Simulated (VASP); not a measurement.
# Si4S (Im-3m) in VASP: relaxation of cell and atoms with PBE

Aim: the relaxation of cell and atoms of Si4S with PBE.

Everything below comes from runs of VASP 6.6.1. Logs are shortened: lines on timing, memory, paths and dates and some standing lists are left out, and cuts for length are marked.

### Step 1. The cell of the first run

The structure is cubic, space group Im-3m (No. 229). Conventional cell: a = 5.566 Å, b = 5.566 Å, c = 5.566 Å, α = 90.00°, β = 90.00°, γ = 90.00°. Within 3.2 Å of Si (site symmetry -3m) lie 2 S at 2.41 Å and 6 Si at 2.78 Å. S (site symmetry m-3m) has 8 Si at 2.41 Å within 3.2 Å.

The cell was generated, and may not be a known phase.

### Step 2. Relaxation of cell and atoms, PBE

The input, INCAR:

```
PREC = Accurate
ENCUT = 500
EDIFF = 1E-7
ISMEAR = 0
SIGMA = 0.2
LREAL = F
LASPH = T
NELM = 120
ALGO = Normal
ISIF = 3
LWAVE = F
LCHARG = F
GGA = PE
IBRION = 2
NSW = 36
EDIFFG = -0.08
GGA_COMPAT = F
NELMIN = 4
```

The input, KPOINTS:

```
Automatic mesh
0
Gamma
  4 4 4
```

The input, POSCAR:

```
Si4S
1.0
   -2.7828780400      2.7828780400      2.7828780400
    2.7828780400     -2.7828780400      2.7828780400
    2.7828780400      2.7828780400     -2.7828780400
Si S
4 1
Direct
    0.0000000000      0.0000000000      0.5000000000
    0.0000000000      0.5000000000      0.0000000000
    0.5000000000      0.0000000000      0.0000000000
    0.5000000000      0.5000000000      0.5000000000
    0.0000000000      0.0000000000      0.0000000000
```

Potentials or basis: VASP PAW PBE potentials, release 64 (Si, S).

The run is started by

```sh
cat potpaw_PBE.64/Si/POTCAR potpaw_PBE.64/S/POTCAR > POTCAR
mpirun -np 1 vasp_std > vasp.out
```

OUTCAR:

```text
PREC = Accurate
   ENCUT = 500
   EDIFF = 1E-7
   ISMEAR = 0
   LREAL = F
   LASPH = T
   NELM = 120
   ISIF = 3
   GGA = PE
   IBRION = 2
   NSW = 36
   EDIFFG = -0.08
   NELMIN = 4

 ion  position               nearest neighbor table
   1  0.000  0.000  0.500-   5 2.41   5 2.41   4 2.78   2 2.78   3 2.78   2 2.78   3 2.78   4 2.78

   2  0.000  0.500  0.000-   5 2.41   5 2.41   4 2.78   1 2.78   3 2.78   1 2.78   4 2.78   3 2.78

   3  0.500  0.000  0.000-   5 2.41   5 2.41   4 2.78   1 2.78   4 2.78   2 2.78   1 2.78   2 2.78

   4  0.500  0.500  0.500-   5 2.41   5 2.41   3 2.78   1 2.78   3 2.78   2 2.78   1 2.78   2 2.78

   5  0.000  0.000  0.000-   1 2.41   2 2.41   3 2.41   4 2.41   1 2.41   2 2.41   3 2.41   4 2.41

  LATTYP: Found a body centered cubic cell.
 ALAT       =     5.5657560800

  Lattice vectors:

 A1 = (  -2.7828780400,   2.7828780400,   2.7828780400)
 A2 = (   2.7828780400,  -2.7828780400,   2.7828780400)
 A3 = (   2.7828780400,   2.7828780400,  -2.7828780400)

Analysis of symmetry for initial positions (statically):
=====================================================================
 Subroutine PRICEL returns:
 Original cell was already a primitive cell.

 Routine SETGRP: Setting up the symmetry group for a
 body centered cubic supercell.

 Subroutine GETGRP returns: Found 48 space group operations
 (whereof 48 operations were pure point group operations)
 out of a pool of 48 trial point group operations.

The static configuration has the point symmetry O_h .

Analysis of symmetry for dynamics (positions and initial velocities):
=====================================================================
 Subroutine PRICEL returns:
 Original cell was already a primitive cell.

 Routine SETGRP: Setting up the symmetry group for a
 body centered cubic supercell.

 Subroutine GETGRP returns: Found 48 space group operations
 (whereof 48 operations were pure point group operations)
 out of a pool of 48 trial point group operations.

The dynamic configuration has the point symmetry O_h .

 Subroutine INISYM returns: Found 48 space group operations
 (whereof 48 operations are pure point group operations),
 and found     1 'primitive' translations

----------------------------------------------------------------------------------------

                                     Primitive cell

  volume of cell :      86.2070

  direct lattice vectors                    reciprocal lattice vectors
    -2.782878040  2.782878040  2.782878040     0.000000000  0.179670109  0.179670109
     2.782878040 -2.782878040  2.782878040     0.179670109  0.000000000  0.179670109
     2.782878040  2.782878040 -2.782878040     0.179670109  0.179670109  0.000000000

  length of vectors
     4.820086157  4.820086157  4.820086157     0.254091905  0.254091905  0.254091905

  position of ions in fractional coordinates (direct lattice)
     0.000000000  0.000000000  0.500000000
     0.000000000  0.500000000  0.000000000
     0.500000000  0.000000000  0.000000000
     0.500000000  0.500000000  0.500000000
     0.000000000  0.000000000  0.000000000

  ion indices of the primitive-cell ions
   primitive index   ion index
                 1           1
                 2           2
                 3           3
                 4           4
                 5           5

----------------------------------------------------------------------------------------

 KPOINTS: Automatic mesh

Automatic generation of k-mesh.
 Grid dimensions read from file:
 generate k-points for:    4    4    4

 Generating k-lattice:

  Cartesian coordinates                     Fractional coordinates (reciprocal lattice)
     0.000000000  0.044917527  0.044917527     0.250000000  0.000000000  0.000000000
     0.044917527  0.000000000  0.044917527     0.000000000  0.250000000  0.000000000
     0.044917527  0.044917527  0.000000000     0.000000000  0.000000000  0.250000000

  Length of vectors
     0.063522976  0.063522976  0.063522976

  Shift w.r.t. Gamma in fractional coordinates (k-lattice)
     0.000000000  0.000000000  0.000000000

 Subroutine IBZKPT returns following result:
 ===========================================

 Found      8 irreducible k-points:

 Following reciprocal coordinates:
            Coordinates               Weight
  0.000000  0.000000  0.000000      1.000000
  0.250000  0.000000  0.000000     12.000000
  0.500000  0.000000  0.000000      6.000000
  0.250000  0.250000  0.000000     24.000000
  0.250000  0.250000  0.250000      2.000000
 -0.250000  0.250000  0.250000      6.000000
  0.500000  0.500000  0.250000     12.000000
  0.500000  0.500000  0.500000      1.000000
   k-points           NKPTS =      8   k-points in BZ     NKDIM =      8   number of bands    NBANDS=     15
   number of dos      NEDOS =    301   number of ions     NIONS =      5
   total plane-waves  NPLWV =  46656
   dimension x,y,z NGX =    36 NGY =   36 NGZ =   36
   dimension x,y,z NGXF=    72 NGYF=   72 NGZF=   72
   ions per type =               4   1
   NGX,Y,Z   is equivalent  to a cutoff of  12.42, 12.42, 12.42 a.u.
   NGXF,Y,Z  is equivalent  to a cutoff of  24.83, 24.83, 24.83 a.u.
 SYSTEM =  unknown system
   PREC   = accura    normal or accurate (medium, high low for compatibility)
   ISTART =      0    job   : 0-new  1-cont  2-samecut
   ICHARG =      2    charge: 1-file 2-atom 10-const
   ISPIN  =      1    spin polarized calculation?
   LNONCOLLINEAR =      F non collinear calculations
   LSORBIT =      F    spin-orbit coupling
   LASPH  =      T    aspherical Exc in radial PAW
   ENCUT  =  500.0 eV  36.75 Ry    6.06 a.u.   8.79  8.79  8.79*2*pi/ulx,y,z
   NELM   =    120;   NELMIN=  4; NELMDL= -5     # of ELM steps
   EDIFF  = 0.1E-06   stopping-criterion for ELM
   LREAL  =      F    real-space projection
   EDIFFG = -.8E-01   stopping-criterion for IOM
   NSW    =     36    number of steps for IOM
   IBRION =      2    ionic relax: 0-MD 1-quasi-New 2-CG
   NFREE  =      1    steps in history (QN), initial steepest desc. (CG)
   ISIF   =      3    stress and relaxation
   ISYM   =      2    0-nonsym 1-usesym 2-fastsym
   POTIM  = 0.5000    time-step for ionic-motion
   TEBEG  =    0.0;   TEEND  =   0.0 temperature during run
   PSTRESS=    0.0 pullay stress
   NELECT =      22.0000    total number of electrons
   NUPDOWN=      -1.0000    fix difference up-down
   EMIN   =  10.00;   EMAX   =-10.00  energy-range for DOS
   EFERMI =   0.00;   METHOD = LEGACY
   ISMEAR =     0;   SIGMA  =   0.20  broadening in eV -4-tet -1-fermi 0-gaus
   EFERMI_NEDOS =   21; number of points for ismear=-14 and -15
   IALGO  =     38    algorithm
   IMIX   =      4    mixing-type and parameters
     AMIX     =   0.40;   BMIX     =  1.00
     AMIX_MAG =   1.60;   BMIX_MAG =  1.00
  volume/ion in A,a.u.               =      17.24       116.35
  Fermi-wavevector in a.u.,A,eV,Ry     =   1.038408  1.962307 14.671055  1.078292
  Thomas-Fermi vector in A             =   2.172891
   LORBIT       =      0    0 simple, 1 ext, 2 COOP (PROOUT), +10 PAW based schemes
   GGA     = PE    functional components
   LHFCALC =     F    Hartree Fock is set to
   AEXX    =    0.0000 exact exchange contribution
   IVDW    =     0    specifies the selected vdW correction
   LEPSILON=     F    determine dielectric tensor
   LRPA    =     F    only Hartree local field effects (RPA)
 conjugate gradient relaxation of ions
 non-spin polarized calculation
 Gauss-broadening in eV      SIGMA  =   0.20
  energy-cutoff  :      500.00
  volume of cell :       86.21
 maximum number of plane-waves:      2214
   NGX = 17   NGY = 17   NGZ = 17

--------------------------------------- Ionic step        1  -------------------------------------------

 number of electron      22.0000001 magnetization

 Free energy of the ion-electron system (eV)
  ---------------------------------------------------
  ext. energy  EPLUGINS =         0.00000000
  ---------------------------------------------------
  free energy    TOTEN  =       -21.70576241 eV

  energy without entropy =      -21.65993081  energy(sigma->0) =      -21.68284661

------------------------ aborting loop because EDIFF is reached ----------------------------------------

  FORCE on cell =-STRESS in cart. coord.  units (eV):
  Direction    XX          YY          ZZ          XY          YZ          ZX
  --------------------------------------------------------------------------------------
  -------------------------------------------------------------------------------------
  Total        3.1624937      3.1624937      3.1624937      0.0000000     -0.0000000     -0.0000000
  in kB       58.7756912     58.7756912     58.7756912      0.0000000     -0.0000000     -0.0000000
  external PRESSURE =      58.7756912 kB  Pullay stress =       0.0000000 kB
[... 24 lines left out ...]
  energy  without entropy=      -21.6599308097  energy(sigma->0) =      -21.68284661

--------------------------------------- Ionic step        2  -------------------------------------------

 number of electron      21.9999998 magnetization

 E-fermi :   6.5629     XC(G=0):  -9.9591

 val. band max:        6.4211281718   @ k =   0.2500   0.2500   0.0000
 cond. band min:       6.5749117872   @ k =   0.2500   0.2500   0.2500
 fundamental gap:      0.1537836155
 Fermi energy:         6.5628928499

 k-point     1 :       0.0000    0.0000    0.0000
  band No.  band energies     occupation
      1      -9.0687      2.00000
      2      -1.3777      2.00000
      3      -0.3556      2.00000
      4      -0.3556      2.00000
      5      -0.3556      2.00000
      6       1.3656      2.00000
      7       1.3656      2.00000
      8       1.3656      2.00000
      9       4.3220      2.00000
     10       4.3220      2.00000
     11       4.3220      2.00000
     12       8.3472      0.00000
     13       8.3472      0.00000
     14       9.6395      0.00000
     15       9.6395      0.00000
[... 160 lines left out ...]
  energy  without entropy=      -21.7878119827  energy(sigma->0) =      -21.80639277

--------------------------------------- Ionic step        3  -------------------------------------------

 number of electron      22.0000000 magnetization

 Free energy of the ion-electron system (eV)
  ---------------------------------------------------
  ext. energy  EPLUGINS =         0.00000000
  ---------------------------------------------------
  free energy    TOTEN  =       -21.82747548 eV

  energy without entropy =      -21.78936524  energy(sigma->0) =      -21.80842036

 E-fermi :   6.6828     XC(G=0): -10.0057

 val. band max:        6.6798250956   @ k =   0.2500   0.2500   0.2500
 cond. band min:       7.0060345904   @ k =   0.5000   0.0000   0.0000
 fundamental gap:      0.3262094947
 Fermi energy:         6.6828406299

 k-point     1 :       0.0000    0.0000    0.0000
  band No.  band energies     occupation
      1      -9.0283      2.00000
      2      -1.2676      2.00000
      3      -0.3010      2.00000
      4      -0.3010      2.00000
      5      -0.3010      2.00000
      6       1.4954      2.00000
      7       1.4954      2.00000
      8       1.4954      2.00000
      9       4.4173      2.00000
     10       4.4173      2.00000
     11       4.4173      2.00000
     12       8.4251      0.00000
     13       8.4251      0.00000
     14       9.8036      0.00000
     15       9.8036      0.00000
[... 156 lines left out ...]
  FREE ENERGIE OF THE ION-ELECTRON SYSTEM (eV)
  ---------------------------------------------------
  free  energy   TOTEN  =       -21.8274754844 eV

  energy  without entropy=      -21.7893652391  energy(sigma->0) =      -21.80842036

 reached required accuracy - stopping structural energy minimisation
```

Wall time 22 s (1 thread of Intel Xeon 8481C, shared host); peak memory 0.2 GiB.

Results:

| Property | Result |
| --- | --- |
| Free energy | -21.8275 eV |
| Relaxed volume | 18.65 Å³/atom |
| Relaxed cell | a = 4.948 Å, b = 4.948 Å, c = 4.948 Å, α = 109.47°, β = 109.47°, γ = 109.47° |
| Space group after relaxing (to 0.1 Å) | Im-3m (No. 229) |
| Energy gained by relaxing | 24.3 meV/atom |
| Ionic steps | 3 |
| Pressure after relaxing | 0.0 GPa |
| Band gap on the k mesh | zero (bands 11 and 12 overlap by 1.69 eV) |

The path:
```
step  energy change (eV)  largest force (eV/Å)  pressure (GPa)  volume (Å³)
   1              0.0000                0.0000            5.88        86.21
   2             -0.1192                0.0000           -0.73        94.34
   3             -0.1217                0.0000            0.01        93.24
```

Final structure:
```
CELL_PARAMETERS angstrom
-2.85661 2.85661 2.85661
2.85661 -2.85661 2.85661
2.85661 2.85661 -2.85661
ATOMIC_POSITIONS crystal
Si 0.00000 0.00000 0.50000
Si 0.00000 0.50000 0.00000
Si 0.50000 0.00000 0.00000
Si 0.50000 0.50000 0.50000
S 0.00000 0.00000 0.00000
```

Levels at points of the mesh, in eV from the Fermi level:
```tsv
k point	band 9	band 10	band 11	band 12	band 13	band 14
(0.00, 0.00, 0.00)	-2.27	-2.27	-2.27	1.74	1.74	3.12
(0.50, 0.00, 0.00)	-1.76	-0.67	-0.63	0.32	0.97	1.06
(0.50, 0.50, 0.50)	-1.25	-1.01	-1.01	-1.01	-1.00	1.00
```

Caveat: the k points lie up to 0.39 Å⁻¹ apart in the final cell, too coarse for converged energies and pressures of a metal.

The gap in the log of VASP goes by the Fermi energy; the results here count the filled bands.